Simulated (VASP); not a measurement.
Input of a VASP 6.6.1 run:

The input POSCAR:

```
TlCl
1.0
    0.0000000000      3.1526722032      3.2163560531
    3.1526722032      0.0000000000      3.2163560531
    3.1526722032      3.1526722032      0.0000000000
Tl Cl
1 1
Direct
    0.0000000000      0.0000000000      0.0000000000
    0.5000000000      0.5000000000      0.5000000000
```

INCAR.step1

```
SYSTEM = TlCl
ALGO = Normal ; EDIFF = 1E-4
ENCUT = 520 ; GGA = PE
ISMEAR = 0 ; LASPH = .True.
LCHARG = .False. ; LREAL = .False.
LWAVE = .True. ; NBANDS = 17
NELM = 100 ; PREC = Accurate
SIGMA = 0.01
```

File INCAR.step2:

```
SYSTEM = TlCl
ALGO = Normal ; EDIFF = 1E-6
ENCUT = 520 ; ISIF = 2
ISMEAR = 0 ; ISTART = 1
LASPH = .True. ; LCHARG = .False.
LMIXTAU = .True. ; LREAL = .False.
LWAVE = .False. ; METAGGA = R2SCAN
NBANDS = 17 ; NELM = 100
PREC = Accurate ; SIGMA = 0.01
```

KPOINTS

```
k-points
0
Gamma
  8 8 8
  0 0 0
```

Potentials or basis: VASP PAW PBE potentials, release 64 (Tl_d, Cl).

The run is started by

```console
$ cat potpaw_PBE.64/Tl_d/POTCAR potpaw_PBE.64/Cl/POTCAR > POTCAR
$ cp INCAR.step1 INCAR
$ mpirun -np 1 vasp_std > vasp.out
$ cp INCAR.step2 INCAR
$ mpirun -np 1 vasp_std > vasp.out
```

(1) Estimate the pressure.

(2) What does it give for the band gap on the k mesh?

## Answers

(1) 1.0 GPa.

(2) 2.56 eV.

Caveat: the cell differs from its parent crystal (biaxial xy strain -2.0%); the PAW data sets were made with another functional, which shifts forces and pressure a little; spin-orbit coupling is left out, which moves the levels of the heavy elements.

Time and hardware: the r2SCAN single point behind this (2 atoms in its input) took 2.6 min of wall time on one MPI rank of Intel Xeon Platinum 8488C (Sapphire Rapids). The host was shared, so the time is rough.
